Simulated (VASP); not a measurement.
# Re (P6_3/mmc) in VASP: notebook, part 2 of 2

VASP 6.6.1. The steps go on from the part before.

## 3. Single point, r2SCAN

POSCAR

```
Re
1.0
    2.7542299430      0.0000000000      0.0000000000
   -1.3771149715      2.3852330986      0.0000000000
    0.0000000000      0.0000000000      4.4754130260
Re
2
Direct
    0.3333333333      0.6666666667      0.2500000000
    0.6666666667      0.3333333333      0.7500000000
```

INCAR.step1

```
SYSTEM = Re
PREC = Accurate
ENCUT = 520
ISMEAR = -1
SIGMA = 0.02
LREAL = .False.
LASPH = .True.
NELM = 100
NBANDS = 14
GGA = PE
ALGO = Normal
EDIFF = 1E-4
LWAVE = .True.
LCHARG = .False.
```

INCAR.step2

```
SYSTEM = Re
PREC = Accurate
ENCUT = 520
EDIFF = 1E-6
ISMEAR = -1
SIGMA = 0.02
LREAL = .False.
LASPH = .True.
NELM = 100
ALGO = Normal
ISIF = 2
LWAVE = .False.
LCHARG = .False.
METAGGA = R2SCAN
LMIXTAU = .True.
NBANDS = 14
ISTART = 1
```

KPOINTS

```
Automatic mesh
0
Gamma
  12 12 6
  0 0 0
```

Potentials or basis: VASP PAW PBE potentials, release 64 (Re).

On the command line:

```bash
> cat potpaw_PBE.64/Re/POTCAR > POTCAR
> cp INCAR.step1 INCAR
> mpirun -np 1 vasp_std > vasp.out
> cp INCAR.step2 INCAR
> mpirun -np 1 vasp_std > vasp.out
```

OUTCAR:

```text
SYSTEM = Re
   PREC = Accurate
   ENCUT = 520
   EDIFF = 1E-6
   ISMEAR = -1
   LREAL = .False.
   LASPH = .True.
   NELM = 100
   ISIF = 2
   METAGGA = R2SCAN
   ISTART = 1

 ion  position               nearest neighbor table
   1  0.333  0.667  0.250-   2 2.75   2 2.75   2 2.75   2 2.75   2 2.75   2 2.75
   2  0.667  0.333  0.750-   1 2.75   1 2.75   1 2.75   1 2.75   1 2.75   1 2.75

  LATTYP: Found a hexagonal cell.
 ALAT       =     2.7542299430
 C/A-ratio  =     1.6249235244

  Lattice vectors:

 A1 = (   2.7542299430,   0.0000000000,   0.0000000000)
 A2 = (  -1.3771149715,   2.3852330986,   0.0000000000)
 A3 = (   0.0000000000,   0.0000000000,   4.4754130260)

Analysis of symmetry for initial positions (statically):
=====================================================================
 Subroutine PRICEL returns:
 Original cell was already a primitive cell.

 Routine SETGRP: Setting up the symmetry group for a
 hexagonal supercell.

 Subroutine GETGRP returns: Found 24 space group operations
 (whereof 12 operations were pure point group operations)
 out of a pool of 24 trial point group operations.

The static configuration has the point symmetry D_3d.
[... 176 lines left out ...]
      6       6.9255      2.00000
      7       6.9255      2.00000
      8       7.9736      0.00000
      9       7.9736      0.00000
     10       8.1729      0.00000
     11      11.2222      0.00000
     12      11.2222      0.00000
     13      18.1865      0.00000
     14      22.5557      0.00000
[... 377 lines left out ...]
      1       0.7429      2.00000
      2       2.1230      2.00000
      3       3.2146      2.00000
      4       4.4737      2.00000
      5       6.0140      2.00000
      6       6.4081      2.00000
      7       6.9975      2.00000
      8       9.8794      0.00000
      9       9.9284      0.00000
     10      10.1907      0.00000
     11      11.8761      0.00000
     12      15.6762      0.00000
     13      19.0111      0.00000
     14      21.9322      0.00000

 [... further k-points ...]

------------------------ aborting loop because EDIFF is reached ----------------------------------------

  FORCE on cell =-STRESS in cart. coord.  units (eV):
  Direction    XX          YY          ZZ          XY          YZ          ZX
  --------------------------------------------------------------------------------------
  -------------------------------------------------------------------------------------
  Total        0.0187622      0.0187622      0.0002893      0.0000000      0.0000000     -0.0000000
  in kB        1.0224226      1.0224226      0.0157626      0.0000000      0.0000000     -0.0000000
  external PRESSURE =       0.6868693 kB  Pullay stress =       0.0000000 kB

 VOLUME and BASIS-vectors are now :
 -----------------------------------------------------------------------------
  energy-cutoff  :      520.00
  volume of cell :       29.40
      direct lattice vectors                 reciprocal lattice vectors
     2.754229943  0.000000000  0.000000000     0.363077891  0.209623118  0.000000000
    -1.377114971  2.385233099  0.000000000     0.000000000  0.419246237  0.000000000
     0.000000000  0.000000000  4.475413026     0.000000000  0.000000000  0.223443064

 POSITION                                       TOTAL-FORCE (eV/Angst)
 -----------------------------------------------------------------------------------
     -0.00000      1.59016      1.11885         0.000000     -0.000000      0.000000
      1.37711      0.79508      3.35656        -0.000000      0.000000      0.000000
 -----------------------------------------------------------------------------------
    total drift:                               -0.000000      0.000000     -0.000000

  FREE ENERGIE OF THE ION-ELECTRON SYSTEM (eV)
  ---------------------------------------------------
  free  energy   TOTEN  =      -104.9018571714 eV

  energy  without entropy=     -104.9001307715  energy(sigma->0) =     -104.90099397
```

OSZICAR.step1:

```text
N       E                     dE             d eps       ncg     rms          rms(c)
DAV:   1     0.185726677966E+02    0.18573E+02   -0.68548E+03  4248   0.124E+03
DAV:   2    -0.252156898510E+02   -0.43788E+02   -0.38847E+02  3448   0.272E+02
DAV:   3    -0.262294283133E+02   -0.10137E+01   -0.97200E+00  3344   0.437E+01
DAV:   4    -0.262390865799E+02   -0.96583E-02   -0.96488E-02  3340   0.287E+00
DAV:   5    -0.262392698122E+02   -0.18323E-03   -0.18321E-03  3304   0.682E-01    0.428E+01
DAV:   6    -0.252092538064E+02    0.10300E+01   -0.78284E-01  3680   0.248E+01    0.175E+01
DAV:   7    -0.248566373427E+02    0.35262E+00   -0.53646E-01  3704   0.201E+01    0.634E-01
DAV:   8    -0.248424323347E+02    0.14205E-01   -0.99682E-03  3938   0.133E+00    0.262E-01
DAV:   9    -0.248419822861E+02    0.45005E-03   -0.11601E-04  2470   0.164E-01    0.889E-02
DAV:  10    -0.248420050015E+02   -0.22715E-04   -0.71137E-05  1608   0.264E-01
   1 F= -.24842005E+02 E0= -.24841142E+02  d E =-.172620E-02
```

It took 1.9 min on 1 thread of AMD EPYC 7R13 (Zen 3), shared host; peak memory 0.13 GiB.

Results:

```yaml
Free_energy: -104.9019 eV
Pressure: 0.1 GPa
Band_gap_on_the_k_mesh: zero (bands 7 and 8 overlap by 3.35 eV)
```

Stress tensor (GPa, compression positive):
```
0.10 0.00 0.00
0.00 0.10 0.00
0.00 0.00 0.00
```

Levels at points of the mesh, in eV from the Fermi level:
| k point | band 5 | band 6 | band 7 | band 8 | band 9 | band 10 |
| --- | --- | --- | --- | --- | --- | --- |
| (0.00, 0.00, 0.00) | -1.63 | -0.78 | -0.78 | 0.26 | 0.26 | 0.46 |
| (0.50, 0.00, 0.00) | -1.87 | -1.51 | -0.70 | 4.16 | 4.49 | 4.69 |
| (0.00, 0.00, 0.50) | -1.75 | -1.75 | -1.75 | -1.75 | 2.65 | 2.65 |
| (0.50, 0.00, 0.50) | 0.45 | 0.45 | 0.90 | 0.90 | 4.47 | 4.47 |

Caveat: the PAW data sets were made with another functional, which shifts forces and pressure a little; spin-orbit coupling is left out, which moves the levels of the heavy elements.
